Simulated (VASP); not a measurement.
# Zn36H5C5NO36 in VASP: single point with revPBE+D3(BJ)

Aim: the single point of Zn36H5C5NO36 with revPBE+D3(BJ).

Program: VASP 6.6.1. These are calculated values, not measurements. Logs are shortened: lines on timing, memory, paths and dates and some standing lists are left out, and cuts for length are marked.

**1. The cell of the first run**

The cell holds a slab with vacuum, 83 atoms: a = 9.750 Å, b = 10.414 Å, c = 22.067 Å, α = 90.00°, β = 90.00°, γ = 90.00°.

**2. Single point, revPBE+D3(BJ)**

INCAR

```
  PREC = Accurate
  ENCUT = 520
  EDIFF = 1E-6
  ISMEAR = 0
  SIGMA = 0.03
  LREAL = Auto
  LASPH = T
  NELM = 120
  ALGO = Normal
  ISIF = 2
  LWAVE = F
  LCHARG = T
  GGA = RE
  IVDW = 12
  LELF = T
  LVHAR = T
  NBANDS = 386
  GGA_COMPAT = F
  NELMDL = -8
  NCORE = 4
```

KPOINTS

```
regular mesh
0
Gamma
  1 1 1
```

POSCAR

```
Zn36H5C5NO36
1.0
    9.7500000000      0.0000000000      0.0000000000
    0.0000000000     10.4140000000      0.0000000000
    0.0000000000      0.0000000000     22.0673593120
Zn O N C H
36 36 1 5 5
Direct
    0.1666666700      0.0000000000      0.1132895000
    0.0000000000      0.2500000000      0.1558045100
   -0.0004961600      0.0017392900      0.2429119000
    0.1661612700      0.2531111400      0.2818900800
    0.1676025900     -0.0003309000      0.3737258200
    0.0003967600      0.2722236700      0.3977898900
    0.1666666700      0.5000000000      0.1132895000
    0.0000000000      0.7500000000      0.1558045100
   -0.0001144000      0.5033279600      0.2429380700
    0.1692665200      0.7534324300      0.2839829300
    0.1666238600      0.5048655200      0.3736430800
    0.0015827700      0.7710323100      0.3976490400
    0.5000000000      0.0000000000      0.1132895000
    0.3333333300      0.2500000000      0.1558045100
    0.3333717800      0.0019881300      0.2428506900
    0.5005196600      0.2531322800      0.2819152000
    0.4990635200     -0.0002960000      0.3738223600
    0.3333112100      0.2684949000      0.3964337700
    0.5000000000      0.5000000000      0.1132895000
    0.3333333300      0.7500000000      0.1558045100
    0.3333634600      0.5024932100      0.2427840900
    0.4973459800      0.7534327300      0.2840942900
    0.5000764300      0.5048235600      0.3737281300
    0.3332660200      0.7628447800      0.4139262500
    0.8333333300      0.0000000000      0.1132895000
    0.6666666700      0.2500000000      0.1558045100
    0.6671244800      0.0017128600      0.2429360700
    0.8333169900      0.2539219900      0.2822839000
    0.8333980800      0.0025293600      0.3751282100
    0.6662825700      0.2722136300      0.3978104800
    0.8333333300      0.5000000000      0.1132895000
    0.6666666700      0.7500000000      0.1558045100
    0.6667659500      0.5033522800      0.2429460100
    0.8333063300      0.7532618800      0.2821254700
    0.8333848800      0.5032832800      0.3752022900
    0.6651149700      0.7710466900      0.3977114800
    0.1666666700      0.1885000000      0.1132895000
    0.0000000000      0.4385000000      0.1558045100
   -0.0005679400      0.1915887900      0.2426251100
    0.1666078100      0.4431274100      0.2848749500
    0.1655036800      0.1913936400      0.3695943500
    0.0010776400      0.4475807200      0.4141009900
    0.1666666700      0.6885000000      0.1132895000
    0.0000000000      0.9385000000      0.1558045100
    0.0012392400      0.6926296500      0.2431471900
    0.1663731500      0.9435253200      0.2842783900
    0.1696331100      0.6942502600      0.3707566500
    0.0003857000      0.9467387800      0.4139941000
    0.5000000000      0.1885000000      0.1132895000
    0.3333333300      0.4385000000      0.1558045100
    0.3333556900      0.1918587200      0.2427201200
    0.5000746900      0.4431674400      0.2849242700
    0.5011637500      0.1914290800      0.3696128200
    0.3333117200      0.4441734700      0.4130408000
    0.5000000000      0.6885000000      0.1132895000
    0.3333333300      0.9385000000      0.1558045100
    0.3333749900      0.6914515900      0.2424306700
    0.5002858900      0.9435067300      0.2843331100
    0.4968894500      0.6942794200      0.3709606100
    0.3332978700      0.9473428800      0.4124729800
    0.8333333300      0.1885000000      0.1132895000
    0.6666666700      0.4385000000      0.1558045100
    0.6672147000      0.1915695200      0.2426259600
    0.8333318100      0.4439019300      0.2853030100
    0.8333453400      0.1930247900      0.3702816800
    0.6657074400      0.4475788800      0.4141029400
    0.8333333300      0.6885000000      0.1132895000
    0.6666666700      0.9385000000      0.1558045100
    0.6653135400      0.6926557700      0.2431844900
    0.8333442400      0.9433842700      0.2853495100
    0.8333066300      0.6931176100      0.3703153800
    0.6663831600      0.9467799900      0.4139602000
    0.3293136100      0.7220238700      0.5049380400
    0.3282799400      0.6032623800      0.5292831200
    0.3241537100      0.5849319600      0.5917394700
    0.3208382000      0.6916568900      0.6298371500
    0.3219570000      0.8141635900      0.6042304000
    0.3262111900      0.8257527400      0.5415175800
    0.3307648300      0.5239268500      0.4965781300
    0.3233122000      0.4876956000      0.6098923200
    0.3175635900      0.6797081000      0.6788962500
    0.3195636600      0.9000928300      0.6323292700
    0.3274495700      0.9179742900      0.5178828000
```

Potentials or basis: VASP PAW PBE potentials, release 64 (Zn, O, N, C, H).

On the command line:

```
cat potpaw_PBE.64/Zn/POTCAR potpaw_PBE.64/O/POTCAR potpaw_PBE.64/N/POTCAR potpaw_PBE.64/C/POTCAR potpaw_PBE.64/H/POTCAR > POTCAR
mpirun -np 4 vasp_gam > vasp.out
```

OUTCAR:

```text
PREC = Accurate
   ENCUT = 520
   EDIFF = 1E-6
   ISMEAR = 0
   LREAL = Auto
   LASPH = T
   NELM = 120
   ISIF = 2
   GGA = RE
   IVDW = 12
   NELMDL = -8
 IVDW          = 12

 ion  position               nearest neighbor table
   1  0.167  0.000  0.113-  37 1.96  56 1.98  44 1.98
   2  0.000  0.250  0.156-  38 1.96  37 1.98  61 1.98  39 2.01
   3  1.000  0.002  0.243-  46 1.96  70 1.97  39 1.98  44 2.03
   4  0.166  0.253  0.282-  39 1.95  51 1.95  40 1.98  41 2.04  18 3.01   6 3.03
   5  0.168  1.000  0.374-  60 1.91  48 1.94  41 2.00  46 2.06  12 2.93
   6  0.000  0.272  0.398-  42 1.86  41 1.92  65 1.92  35 2.95  11 2.96  28 3.03   4 3.03
   7  0.167  0.500  0.113-  43 1.96  50 1.98  38 1.98
   8  0.000  0.750  0.156-  44 1.96  43 1.98  67 1.98  45 2.02
   9  1.000  0.503  0.243-  45 1.97  40 1.97  64 1.97  38 2.04
  10  0.169  0.753  0.284-  57 1.95  45 1.97  46 1.98  47 2.01  12 3.00
  11  0.167  0.505  0.374-  42 1.94  54 1.95  47 1.97  40 2.06   6 2.96  18 2.99
  12  0.002  0.771  0.398-  48 1.87  47 1.92  71 1.93   5 2.93  29 2.96  10 3.00  34 3.04
  13  0.500  0.000  0.113-  49 1.96  56 1.98  68 1.98
  14  0.333  0.250  0.156-  50 1.96  37 1.98  49 1.98  51 2.01
  15  0.333  0.002  0.243-  58 1.96  46 1.96  51 1.98  56 2.03
  16  0.501  0.253  0.282-  63 1.95  51 1.95  52 1.98  53 2.04  18 3.01  30 3.03
  17  0.499  1.000  0.374-  60 1.91  72 1.94  53 2.00  58 2.06  36 2.93
[... 52 lines left out ...]
  70  0.833  0.943  0.285-   3 1.97  27 1.97  34 1.98  29 2.07
  71  0.833  0.693  0.370-  36 1.93  12 1.93  35 1.98  34 2.04
  72  0.666  0.947  0.414-  36 1.86  29 1.93  17 1.94
  73  0.329  0.722  0.505-  74 1.35  78 1.35  24 2.05
  74  0.328  0.603  0.529-  79 1.10  73 1.35  75 1.39
  75  0.324  0.585  0.592-  80 1.09  74 1.39  76 1.39
  76  0.321  0.692  0.630-  81 1.09  75 1.39  77 1.40
  77  0.322  0.814  0.604-  82 1.09  78 1.39  76 1.40
  78  0.326  0.826  0.542-  83 1.09  73 1.35  77 1.39
  79  0.331  0.524  0.497-  74 1.10
  80  0.323  0.488  0.610-  75 1.09
  81  0.318  0.680  0.679-  76 1.09
  82  0.320  0.900  0.632-  77 1.09
  83  0.327  0.918  0.518-  78 1.09

  LATTYP: Found a simple orthorhombic cell.
 ALAT       =     9.7500000000
 B/A-ratio  =     1.0681025641
 C/A-ratio  =     2.2633189038

  Lattice vectors:

 A1 = (   9.7500000000,   0.0000000000,   0.0000000000)
 A2 = (   0.0000000000,  10.4140000000,   0.0000000000)
 A3 = (   0.0000000000,   0.0000000000,  22.0673593120)

Analysis of symmetry for initial positions (statically):
=====================================================================
 Subroutine PRICEL returns:
 Original cell was already a primitive cell.

 Routine SETGRP: Setting up the symmetry group for a
 simple orthorhombic supercell.

 Subroutine GETGRP returns: Found  1 space group operations
 (whereof  1 operations were pure point group operations)
 out of a pool of  8 trial point group operations.

The static configuration has the point symmetry C_1 .

Analysis of symmetry for dynamics (positions and initial velocities):
=====================================================================
 Subroutine PRICEL returns:
 Original cell was already a primitive cell.

 Routine SETGRP: Setting up the symmetry group for a
 simple orthorhombic supercell.

 Subroutine GETGRP returns: Found  1 space group operations
 (whereof  1 operations were pure point group operations)
 out of a pool of  8 trial point group operations.

The dynamic configuration has the point symmetry C_1 .

 Subroutine INISYM returns: Found  1 space group operations
 (whereof  1 operations are pure point group operations),
 and found     1 'primitive' translations

[... 204 lines left out ...]
     0.000000000  0.000000000  0.000000000

 Subroutine IBZKPT returns following result:
 ===========================================

 Found      1 irreducible k-points:

 Following reciprocal coordinates:
            Coordinates               Weight
  0.000000  0.000000  0.000000      1.000000
   k-points           NKPTS =      1   k-points in BZ     NKDIM =      1   number of bands    NBANDS=    386
   number of dos      NEDOS =    301   number of ions     NIONS =     83
   total plane-waves  NPLWV = ******
   dimension x,y,z NGX =    80 NGY =   80 NGZ =  168
   dimension x,y,z NGXF=   160 NGYF=  160 NGZF=  336
   ions per type =              36  36   1   5   5
   NGX,Y,Z   is equivalent  to a cutoff of  13.64, 12.77, 12.66 a.u.
   NGXF,Y,Z  is equivalent  to a cutoff of  27.28, 25.54, 25.31 a.u.
 SYSTEM =  unknown system
   PREC   = accura    normal or accurate (medium, high low for compatibility)
   ISTART =      0    job   : 0-new  1-cont  2-samecut
   ICHARG =      2    charge: 1-file 2-atom 10-const
   ISPIN  =      1    spin polarized calculation?
   LNONCOLLINEAR =      F non collinear calculations
   LSORBIT =      F    spin-orbit coupling
   LASPH  =      T    aspherical Exc in radial PAW
   ENCUT  =  520.0 eV  38.22 Ry    6.18 a.u.  18.13 19.36 41.03*2*pi/ulx,y,z
   NELM   =    120;   NELMIN=  2; NELMDL= -8     # of ELM steps
   EDIFF  = 0.1E-05   stopping-criterion for ELM
   LREAL  =      T    real-space projection
   EDIFFG = 0.1E-04   stopping-criterion for IOM
   NSW    =      0    number of steps for IOM
   IBRION =     -1    ionic relax: 0-MD 1-quasi-New 2-CG
   NFREE  =      0    steps in history (QN), initial steepest desc. (CG)
   ISIF   =      2    stress and relaxation
   ISYM   =      2    0-nonsym 1-usesym 2-fastsym
   POTIM  = 0.5000    time-step for ionic-motion
   TEBEG  =    0.0;   TEEND  =   0.0 temperature during run
   PSTRESS=    0.0 pullay stress
   NELECT =     678.0000    total number of electrons
   NUPDOWN=      -1.0000    fix difference up-down
   EMIN   =  10.00;   EMAX   =-10.00  energy-range for DOS
   EFERMI =   0.00;   METHOD = LEGACY
   ISMEAR =     0;   SIGMA  =   0.03  broadening in eV -4-tet -1-fermi 0-gaus
   EFERMI_NEDOS =   21; number of points for ismear=-14 and -15
   IALGO  =     38    algorithm
   IMIX   =      4    mixing-type and parameters
     AMIX     =   0.40;   BMIX     =  1.00
     AMIX_MAG =   1.60;   BMIX_MAG =  1.00
  volume/ion in A,a.u.               =      27.00       182.18
  Fermi-wavevector in a.u.,A,eV,Ry     =   1.099075  2.076950 16.435364  1.207965
  Thomas-Fermi vector in A             =   2.235463
   LORBIT       =      0    0 simple, 1 ext, 2 COOP (PROOUT), +10 PAW based schemes
   GGA     = RE    functional components
   LHFCALC =     F    Hartree Fock is set to
   AEXX    =    0.0000 exact exchange contribution
   IVDW    =    12    specifies the selected vdW correction
   LEPSILON=     F    determine dielectric tensor
   LRPA    =     F    only Hartree local field effects (RPA)
 non-spin polarized calculation
 Gauss-broadening in eV      SIGMA  =   0.03
  energy-cutoff  :      520.00
  volume of cell :     2240.64
 maximum number of plane-waves:     30177
 NGX is ok and might be reduce to    80
   NGX = 37   NGY = 39   NGZ = 83

 number of electron     678.0000028 magnetization

 Free energy of the ion-electron system (eV)
  ---------------------------------------------------
  ext. energy  EPLUGINS =         0.00000000
  ---------------------------------------------------
  free energy    TOTEN  =      -355.53150189 eV

  energy without entropy =     -355.53150189  energy(sigma->0) =     -355.53150189

 E-fermi :  -1.8328     XC(G=0):  -5.1762

 val. band max:       -2.0206059480   @ k =   0.0000   0.0000   0.0000
 cond. band min:      -1.2726277941   @ k =   0.0000   0.0000   0.0000
 fundamental gap:      0.7479781539
 Fermi energy:        -1.8327850168

 k-point     1 :       0.0000    0.0000    0.0000
  band No.  band energies     occupation
      1     -21.7366      2.00000
      2     -20.4021      2.00000
      3     -20.2416      2.00000
      4     -20.1912      2.00000
      5     -20.1457      2.00000
      6     -20.1264      2.00000
[... 343 lines left out ...]
    350       1.2912      0.00000
    351       1.6957      0.00000
 [bands above 351 left out]

------------------------ aborting loop because EDIFF is reached ----------------------------------------

 Edisp (eV)  -26.18999

 E6    (eV) :    -8.8892

 E8    (eV) :   -17.3008

  FORCE on cell =-STRESS in cart. coord.  units (eV):
  Direction    XX          YY          ZZ          XY          YZ          ZX
  --------------------------------------------------------------------------------------
  -------------------------------------------------------------------------------------
  Total      22.71637    14.43923     0.17104    -0.00159    -3.11469    -0.03250
  in kB      16.24340    10.32481     0.12230    -0.00114    -2.22717    -0.02324
  external pressure =        8.90 kB  Pullay stress =        0.00 kB

 VOLUME and BASIS-vectors are now :
 -----------------------------------------------------------------------------
  energy-cutoff  :      520.00
  volume of cell :     2240.64
      direct lattice vectors                 reciprocal lattice vectors
     9.750000000  0.000000000  0.000000000     0.102564103  0.000000000  0.000000000
     0.000000000 10.414000000  0.000000000     0.000000000  0.096024582  0.000000000
     0.000000000  0.000000000 22.067359312     0.000000000  0.000000000  0.045315798

 POSITION                                       TOTAL-FORCE (eV/Angst)
 -----------------------------------------------------------------------------------
      1.62500      0.00000      2.50000         0.003449      1.079067      1.044290
      0.00000      2.60350      3.43819        -0.006476     -0.815653     -0.585857
      9.74516      0.01811      5.36042        -0.004110     -0.006597     -0.013807
      1.62007      2.63590      6.22057         0.000535      0.005255      0.009385
      1.63413     10.41055      8.24714         0.000622     -0.005287     -0.099724
      0.00387      2.83494      8.77817         0.003925     -0.074522      0.046257
[... 75 lines left out ...]
      3.11575      9.37357     13.95384        -0.001696      0.017495      0.014594
      3.19263      9.55978     11.42831        -0.005280     -0.013242      0.012597
 -----------------------------------------------------------------------------------
    total drift:                               -0.023567      0.026547      0.027353

  FREE ENERGIE OF THE ION-ELECTRON SYSTEM (eV)
  ---------------------------------------------------
  free  energy   TOTEN  =      -381.7214913492 eV

  energy  without entropy=     -381.7214913492  energy(sigma->0) =     -381.72149135
```

Wall time 16 min (4 MPI ranks of Intel Xeon Platinum 8259CL at 2.50GHz (Skylake/Cascade Lake), shared host); peak memory 0.68 GiB.

What came out:

```
Free energy                : -381.7215 eV
Largest force              : 1.514 eV/Å
Band gap on the k mesh     : 0.75 eV
Dispersion energy per atom : -0.316 eV
```

Forces in eV/Å, atoms in the order of the input:
```
Zn   0.003  1.079  1.044
Zn  -0.006 -0.816 -0.586
Zn  -0.004 -0.007 -0.014
Zn   0.001  0.005  0.009
Zn   0.001 -0.005 -0.100
Zn   0.004 -0.075  0.046
Zn   0.001  1.106  1.034
Zn   0.031 -0.819 -0.508
Zn  -0.002 -0.011 -0.013
Zn  -0.001  0.003  0.007
Zn   0.016  0.002 -0.091
Zn   0.009 -0.078  0.049
Zn  -0.003  1.079  1.044
Zn   0.000 -0.816 -0.585
Zn   0.001 -0.004 -0.013
Zn   0.001  0.006  0.010
Zn  -0.002 -0.004 -0.102
Zn   0.002 -0.062  0.051
Zn  -0.001  1.106  1.033
Zn   0.001 -0.809 -0.548
Zn   0.002 -0.011 -0.011
Zn   0.001  0.001  0.009
Zn  -0.017  0.003 -0.090
Zn   0.001 -0.055 -0.031
Zn   0.000  1.088  1.034
Zn   0.007 -0.816 -0.584
Zn   0.003 -0.005 -0.015
Zn   0.001  0.004  0.011
Zn   0.000  0.003 -0.112
Zn  -0.002 -0.076  0.044
Zn   0.001  1.088  1.035
Zn  -0.031 -0.819 -0.504
Zn   0.000 -0.013 -0.015
Zn   0.001  0.002  0.008
Zn   0.000 -0.003 -0.110
Zn  -0.005 -0.078  0.048
O    0.001 -0.472 -0.052
O   -0.005  0.211 -0.543
O   -0.003 -0.003 -0.015
O    0.001  0.011  0.044
O   -0.009 -0.069 -0.032
O    0.007  0.134  0.232
O   -0.011 -0.495 -0.073
O   -0.017  0.202 -0.601
O    0.013  0.008 -0.010
O    0.000  0.015  0.038
O    0.051 -0.030 -0.018
O    0.001  0.134  0.233
O    0.000 -0.472 -0.052
O    0.001  0.188 -0.584
O   -0.002 -0.001 -0.016
O    0.000  0.015  0.046
O    0.010 -0.068 -0.032
O   -0.004  0.103  0.173
O    0.013 -0.496 -0.074
O    0.001  0.210 -0.618
O   -0.004  0.001 -0.025
O    0.001  0.016  0.047
O   -0.056 -0.030 -0.022
O   -0.003  0.084  0.158
O    0.000 -0.474 -0.060
O    0.004  0.213 -0.545
O    0.005 -0.003 -0.019
O   -0.001  0.017  0.051
O   -0.003 -0.059 -0.031
O   -0.003  0.130  0.230
O   -0.001 -0.487 -0.041
O    0.017  0.204 -0.602
O   -0.012  0.010 -0.011
O   -0.001  0.017  0.053
O   -0.002 -0.051 -0.027
O    0.001  0.130  0.231
N    0.003 -0.005 -0.132
C    0.006 -0.226 -0.165
C   -0.013 -0.198  0.067
C    0.004 -0.025  0.193
C   -0.010  0.167  0.119
C    0.014  0.249 -0.087
H   -0.001  0.030  0.023
H    0.003 -0.023  0.010
H   -0.003 -0.005  0.030
H   -0.002  0.017  0.015
H   -0.005 -0.013  0.013
```

Caveat: the k points lie up to 0.64 Å⁻¹ apart; there is no dipole correction, which matters where the two faces differ; semilocal functionals underestimate gaps, and a narrow one can read as zero; the PAW data sets were made with another functional, which shifts forces and pressure a little.
